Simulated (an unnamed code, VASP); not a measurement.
# Hf: VASP beside the unnamed code

```
CELL_PARAMETERS angstrom
3.11737 0.00000 0.00000
-1.55869 2.69972 0.00000
0.00000 0.00000 25.89920
ATOMIC_POSITIONS crystal
Hf 0.00000 0.00000 0.31276
Hf 0.33333 0.66667 0.40249
Hf 0.00000 0.00000 0.50000
Hf 0.33333 0.66667 0.59751
Hf 0.00000 0.00000 0.68724
```

Alike in both runs: task single point; functional LDA; k mesh 15 × 15 × 1; occupations fermi-dirac, width 0.1 eV; non-collinear spin, spin-orbit coupling.

```csv
,VASP,unnamed code
version,VASP 6.6.1,unnamed code
potentials or method,"VASP PAW LDA potentials, release 64 (Hf_pv), cutoff 520 eV",all-electron LAPW
```

```csv
,VASP,unnamed code,unnamed code less VASP
rms of the force components (eV/Å),0.012,0.007,-0.0054
```

LDA's correlation is that of Perdew and Zunger in VASP and of Perdew and Wang (1992) in the unnamed code. Atom by atom the forces differ by 0.017 eV/Å (rms over components). The unnamed code ran all-electron here, and VASP with PAW potentials.

Time and hardware:

- unnamed code: 5.4 min of wall time on 2 threads of an AMD EPYC 9R45 (Zen 5), started by `dft run input.yaml --threads 2 --pin off --max-ram 4096MiB --backend cpu --events-out ev --progress --plain --runs-dir out`.

Each run was timed once on a host shared with other jobs, which can slow it. A time includes anything else that the run computed. The unnamed code was a development build.
